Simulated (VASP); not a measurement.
# Fe2O3 (R-3c) in VASP: relaxation of cell and atoms with PBE+U

Aim: the relaxation of cell and atoms of Fe2O3 with PBE+U.

All numbers are computed with VASP 6.6.1; they aren't measurements. Logs are shortened: lines on timing, memory, paths and dates and some standing lists are left out, and cuts for length are marked.

**1. The cell of the first run**

Symmetry: R-3c, No. 167, trigonal system. The conventional cell has a = 5.170 Å, b = 5.170 Å, c = 13.940 Å, α = 90.00°, β = 90.00°, γ = 120.00°. Fe (site symmetry 3) has 6 O at 2.00 to 2.15 Å within 2.6 Å. Within 2.6 Å of O (site symmetry 2) lie 4 Fe at 2.00 to 2.15 Å.

**2. Relaxation of cell and atoms, PBE+U, collinear spin, antiferromagnetic start**

File INCAR:

```
PREC = Accurate ; ENCUT = 600
EDIFF = 1E-7 ; ISMEAR = 0
SIGMA = 0.05 ; LREAL = False
LASPH = True ; NELM = 200
ALGO = Normal ; ISIF = 3
LWAVE = False ; LCHARG = False
ISPIN = 2 ; MAGMOM = 4.23 -4.23 4.23 -4.23 0 0 0 0 0 0
LORBIT = 11 ; LMAXMIX = 4
LDAU = True ; LDAUTYPE = 2
LDAUL = 2 -1 ; LDAUU = 4 0
LDAUJ = 0 0 ; LDAUPRINT = 1
GGA = PE ; IBRION = 2
NSW = 50 ; EDIFFG = -0.01
GGA_COMPAT = False ; NELMIN = 4
```

File KPOINTS:

```
regular mesh
0
Gamma
  4 4 4
```

File POSCAR:

```
Fe2O3
1.0
    2.5847951752      1.4923321902      4.6467741358
   -2.5847951752      1.4923321902      4.6467741358
    0.0000000000     -2.9846643804      4.6467741358
Fe O
4 6
Direct
    0.3549336528      0.3549336528      0.3549336528
    0.1450663472      0.1450663472      0.1450663472
    0.6450663472      0.6450663472      0.6450663472
    0.8549336528      0.8549336528      0.8549336528
    0.5536335339      0.9463664661      0.2500000000
    0.2500000000      0.5536335339      0.9463664661
    0.9463664661      0.2500000000      0.5536335339
    0.4463664661      0.0536335339      0.7500000000
    0.7500000000      0.4463664661      0.0536335339
    0.0536335339      0.7500000000      0.4463664661
```

Potentials or basis: VASP PAW PBE potentials, release 64 (Fe, O).

Run with:

```sh
$ cat potpaw_PBE.64/Fe/POTCAR potpaw_PBE.64/O/POTCAR > POTCAR
$ mpirun -np 1 vasp_std > vasp.out
```

OUTCAR:

```text
PREC = Accurate
   ENCUT = 600
   EDIFF = 1E-7
   ISMEAR = 0
   LREAL = False
   LASPH = True
   NELM = 200
   ISIF = 3
   ISPIN = 2
   LORBIT = 11
   GGA = PE
   IBRION = 2
   NSW = 50
   EDIFFG = -0.01
   NELMIN = 4

 ion  position               nearest neighbor table
   1  0.355  0.355  0.355-   9 2.00   8 2.00  10 2.00   7 2.15   6 2.15   5 2.15   2 2.93   3 3.04
                             3 3.04   3 3.04
   2  0.145  0.145  0.145-  10 2.00   8 2.00   9 2.00   7 2.15   6 2.15   5 2.15   1 2.93   4 3.04
                             4 3.04   4 3.04
   3  0.645  0.645  0.645-   6 2.00   5 2.00   7 2.00   9 2.15  10 2.15   8 2.15   4 2.93   1 3.04
                             1 3.04   1 3.04
   4  0.855  0.855  0.855-   7 2.00   5 2.00   6 2.00   9 2.15  10 2.15   8 2.15   3 2.93   2 3.04
                             2 3.04   2 3.04
   5  0.554  0.946  0.250-   3 2.00   4 2.00   1 2.15   2 2.15
   6  0.250  0.554  0.946-   3 2.00   4 2.00   1 2.15   2 2.15
   7  0.946  0.250  0.554-   4 2.00   3 2.00   1 2.15   2 2.15
   8  0.446  0.054  0.750-   1 2.00   2 2.00   3 2.15   4 2.15
   9  0.750  0.446  0.054-   1 2.00   2 2.00   3 2.15   4 2.15
  10  0.054  0.750  0.446-   2 2.00   1 2.00   3 2.15   4 2.15

  LATTYP: Found a trigonal (rhomboedric) cell.
 ALAT       =     5.5227467200
 COS(alpha) =     0.5619012525

  Lattice vectors:

 A1 = (   2.5847951752,   1.4923321902,   4.6467741358)
 A2 = (  -2.5847951752,   1.4923321902,   4.6467741358)
 A3 = (   0.0000000000,  -2.9846643804,   4.6467741358)

Analysis of symmetry for initial positions (statically):
=====================================================================
 Subroutine PRICEL returns:
 Original cell was already a primitive cell.

 Routine SETGRP: Setting up the symmetry group for a
 trigonal (rhombohedral) supercell.

 Subroutine GETGRP returns: Found 12 space group operations
 (whereof  6 operations were pure point group operations)
 out of a pool of 12 trial point group operations.

The static configuration has the point symmetry S_6 .
 The point group associated with its full space group is D_3d.

Analysis of symmetry for dynamics (positions and initial velocities):
=====================================================================
[... 177 lines left out ...]

 number of electron      67.9999998 magnetization       0.0000000

 Free energy of the ion-electron system (eV)
  ---------------------------------------------------
  ext. energy  EPLUGINS =         0.00000000
  ---------------------------------------------------
  free energy    TOTEN  =       -68.51170774 eV

  energy without entropy =      -68.51170774  energy(sigma->0) =      -68.51170774

 E-fermi :   2.9475     XC(G=0): -11.2503

 val. band max:        2.7302601886   @ k =  -0.2500   0.2500   0.0000
 cond. band min:       4.8893163945   @ k =   0.5000   0.5000   0.0000
 fundamental gap:      2.1590562059
 Fermi energy:         2.9475436576

 spin component 1

 k-point     1 :       0.0000    0.0000    0.0000
  band No.  band energies     occupation
      1     -15.2883      1.00000
      2     -13.8802      1.00000
      3     -13.8558      1.00000
      4     -13.8558      1.00000
      5     -13.8321      1.00000
      6     -13.8321      1.00000
[... 1600 lines left out ...]
  o =  0.0915  v =  0.7725  0.6223  0.0000 -0.0007  0.1262  0.0000  0.0000  0.0000  0.0000  0.0000      0.0000  0.0000  0.0000  0.0000  0.0000  0.0000  0.0000  0.0000  0.0000  0.0000
  o =  0.0915  v = -0.1262 -0.0007  0.0000 -0.6223  0.7725  0.0000  0.0000  0.0000  0.0000  0.0000      0.0000  0.0000  0.0000  0.0000  0.0000  0.0000  0.0000  0.0000  0.0000  0.0000
  o =  0.0927  v = -0.0000  0.0000 -1.0000 -0.0000  0.0000  0.0000  0.0000  0.0000  0.0000  0.0000      0.0000  0.0000  0.0000  0.0000  0.0000  0.0000  0.0000  0.0000  0.0000  0.0000
  o =  0.2918  v = -0.6143  0.7828  0.0000  0.0002 -0.0995  0.0000  0.0000  0.0000  0.0000  0.0000      0.0000  0.0000  0.0000  0.0000  0.0000  0.0000  0.0000  0.0000  0.0000  0.0000
  o =  0.2918  v =  0.0995  0.0002  0.0000 -0.7828 -0.6143  0.0000  0.0000  0.0000  0.0000  0.0000      0.0000  0.0000  0.0000  0.0000  0.0000  0.0000  0.0000  0.0000  0.0000  0.0000
  o =  0.9759  v =  0.0000  0.0000  0.0000  0.0000  0.0000  0.7842  0.6065  0.0000 -0.0001  0.1309      0.0000  0.0000  0.0000  0.0000  0.0000  0.0000  0.0000  0.0000  0.0000  0.0000
  o =  0.9759  v =  0.0000  0.0000  0.0000  0.0000  0.0000 -0.1309 -0.0001  0.0000 -0.6065  0.7842      0.0000  0.0000  0.0000  0.0000  0.0000  0.0000  0.0000  0.0000  0.0000  0.0000
  o =  0.9796  v =  0.0000  0.0000  0.0000  0.0000  0.0000 -0.0000  0.0000 -1.0000 -0.0000  0.0000      0.0000  0.0000  0.0000  0.0000  0.0000  0.0000  0.0000  0.0000  0.0000  0.0000
  o =  1.0330  v =  0.0000  0.0000  0.0000  0.0000  0.0000 -0.5982  0.7951  0.0000 -0.0001 -0.0998      0.0000  0.0000  0.0000  0.0000  0.0000  0.0000  0.0000  0.0000  0.0000  0.0000
  o =  1.0330  v =  0.0000  0.0000  0.0000  0.0000  0.0000  0.0998 -0.0001  0.0000 -0.7951 -0.5982      0.0000  0.0000  0.0000  0.0000  0.0000  0.0000  0.0000  0.0000  0.0000  0.0000

 number of electron      68.0000009 magnetization       0.0000000

 Free energy of the ion-electron system (eV)
  ---------------------------------------------------
  ext. energy  EPLUGINS =         0.00000000
  ---------------------------------------------------
  free energy    TOTEN  =       -68.65635059 eV

  energy without entropy =      -68.65635059  energy(sigma->0) =      -68.65635059

 E-fermi :   3.4420     XC(G=0): -11.4926

 val. band max:        3.1818349938   @ k =  -0.2500   0.2500   0.0000
 cond. band min:       5.3797795050   @ k =   0.5000   0.5000   0.0000
 fundamental gap:      2.1979445113
 Fermi energy:         3.4419714669

 spin component 1

 k-point     1 :       0.0000    0.0000    0.0000
  band No.  band energies     occupation
      1     -15.1810      1.00000
      2     -13.6771      1.00000
      3     -13.6493      1.00000
      4     -13.6493      1.00000
      5     -13.5875      1.00000
      6     -13.5875      1.00000
[... 1147 lines left out ...]
  FREE ENERGIE OF THE ION-ELECTRON SYSTEM (eV)
  ---------------------------------------------------
  free  energy   TOTEN  =       -68.6563505939 eV

  energy  without entropy=      -68.6563505939  energy(sigma->0) =      -68.65635059

 reached required accuracy - stopping structural energy minimisation

 total charge

# of ion       s       p       d       tot
------------------------------------------
    1        0.373   0.530   5.831   6.734
    2        0.373   0.530   5.831   6.734
    3        0.373   0.530   5.831   6.734
    4        0.373   0.530   5.831   6.734
    5        1.560   3.466   0.000   5.026
    6        1.560   3.466   0.000   5.026
    7        1.560   3.466   0.000   5.026
    8        1.560   3.466   0.000   5.026
    9        1.560   3.466   0.000   5.026
   10        1.560   3.466   0.000   5.026
--------------------------------------------------
tot         10.851  22.916  23.326  57.092

 magnetization (x)

# of ion       s       p       d       tot
------------------------------------------
    1        0.012   0.015   4.134   4.161
    2       -0.012  -0.015  -4.134  -4.161
    3        0.012   0.015   4.134   4.161
    4       -0.012  -0.015  -4.134  -4.161
    5        0.000   0.000   0.000   0.000
    6        0.000   0.000   0.000   0.000
    7        0.000   0.000   0.000   0.000
    8        0.000   0.000   0.000   0.000
    9        0.000   0.000   0.000   0.000
   10        0.000   0.000   0.000   0.000
--------------------------------------------------
tot          0.000   0.000   0.000   0.000
```

Wall time 20 min (1 thread of AMD EPYC 9R45 (Zen 5), shared host); peak memory 0.44 GiB.

What came out:

```yaml
Free_energy: -68.6564 eV
Relaxed_volume: 10.27 Å³/atom
Relaxed_cell: a = 5.470 Å, b = 5.470 Å, c = 5.470 Å, α = 55.15°, β = 55.15°, γ = 55.15°
Space_group_after_relaxing_to_0.1_Å: R-3c (No. 167)
Energy_gained_by_relaxing: 14.5 meV/atom
Ionic_steps: 9
Pressure_after_relaxing: 0.0 GPa
Largest_force_after_relaxing: 0.008 eV/Å
Band_gap_on_the_k_mesh: 2.20 eV (least direct gap 2.25 eV)
Net_moment: 0.00 μB per cell
Site_moments: Fe +4.16, -4.16 (each value once); O +0.00 μB
Valence_electrons_inside_the_program's_atomic_spheres: Fe 6.73; O 5.03
```

Forces in eV/Å, atoms in the order of the input:
```
Fe   0.000  0.000  0.008
Fe   0.000  0.000 -0.008
Fe   0.000  0.000 -0.008
Fe   0.000  0.000  0.008
O    0.004  0.000  0.000
O   -0.002  0.004  0.000
O   -0.002 -0.004  0.000
O   -0.004  0.000  0.000
O    0.002 -0.004  0.000
O    0.002  0.004  0.000
```

The path:
```tsv
step	energy change (eV)	largest force (eV/Å)	pressure (GPa)	volume (Å³)
1	0.0000	0.1219	-8.13	107.55
2	-0.0680	0.0868	7.04	99.27
3	-0.1379	0.1066	0.17	102.58
4	-0.1379	0.1062	0.36	102.49
5	-0.1423	0.0493	0.28	102.55
6	-0.1438	0.0636	0.20	102.63
7	-0.1444	0.0273	-0.21	102.85
8	-0.1444	0.0236	-0.27	102.87
9	-0.1446	0.0081	0.03	102.71
```

Final structure:
```
CELL_PARAMETERS angstrom
2.53242 1.46209 4.62308
-2.53242 1.46209 4.62308
0.00000 -2.92418 4.62308
ATOMIC_POSITIONS crystal
Fe 0.35414 0.35414 0.35414
Fe 0.14586 0.14586 0.14586
Fe 0.64586 0.64586 0.64586
Fe 0.85414 0.85414 0.85414
O 0.55628 0.94372 0.25000
O 0.25000 0.55628 0.94372
O 0.94372 0.25000 0.55628
O 0.44372 0.05628 0.75000
O 0.75000 0.44372 0.05628
O 0.05628 0.75000 0.44372
```

Levels at points of the mesh, in eV from the valence-band top:
Spin up:
| k point | band 30 | band 31 | band 32 | band 33 | band 34 | band 35 | band 36 | band 37 | band 38 | band 39 |
| --- | --- | --- | --- | --- | --- | --- | --- | --- | --- | --- |
| (0.00, 0.00, 0.00) | -0.64 | -0.36 | -0.36 | -0.30 | -0.30 | 2.44 | 2.61 | 2.61 | 2.77 | 2.81 |
| (0.50, 0.00, 0.00) | -0.88 | -0.75 | -0.68 | -0.31 | -0.13 | 2.23 | 2.30 | 2.59 | 2.65 | 2.86 |
| (0.50, 0.50, 0.00) | -1.36 | -0.90 | -0.87 | -0.47 | -0.25 | 2.20 | 2.43 | 2.60 | 2.70 | 2.84 |
| (0.50, 0.50, 0.50) | -1.92 | -0.62 | -0.62 | -0.14 | -0.14 | 2.50 | 2.50 | 2.56 | 2.60 | 2.87 |
Spin down:
| k point | band 30 | band 31 | band 32 | band 33 | band 34 | band 35 | band 36 | band 37 | band 38 | band 39 |
| --- | --- | --- | --- | --- | --- | --- | --- | --- | --- | --- |
| (0.00, 0.00, 0.00) | -0.64 | -0.36 | -0.36 | -0.30 | -0.30 | 2.44 | 2.61 | 2.61 | 2.77 | 2.81 |
| (0.50, 0.00, 0.00) | -0.88 | -0.75 | -0.68 | -0.31 | -0.13 | 2.23 | 2.30 | 2.59 | 2.65 | 2.86 |
| (0.50, 0.50, 0.00) | -1.36 | -0.90 | -0.87 | -0.47 | -0.25 | 2.20 | 2.43 | 2.60 | 2.70 | 2.84 |
| (0.50, 0.50, 0.50) | -1.92 | -0.62 | -0.62 | -0.14 | -0.14 | 2.50 | 2.50 | 2.56 | 2.60 | 2.87 |

Eigenvalues of the final occupation matrices:
```tsv
site	spin	trace	eigenvalues
site 1 d	1	5.00	0.98 0.98 0.98 1.03 1.03
site 1 d	2	0.86	0.09 0.09 0.09 0.29 0.29
site 2 d	1	0.86	0.09 0.09 0.09 0.29 0.29
site 2 d	2	5.00	0.98 0.98 0.98 1.03 1.03
site 3 d	1	5.00	0.98 0.98 0.98 1.03 1.03
site 3 d	2	0.86	0.09 0.09 0.09 0.29 0.29
site 4 d	1	0.86	0.09 0.09 0.09 0.29 0.29
site 4 d	2	5.00	0.98 0.98 0.98 1.03 1.03
```

A k mesh can miss the band edges. The state reached can hang on the start; a lower one may exist.
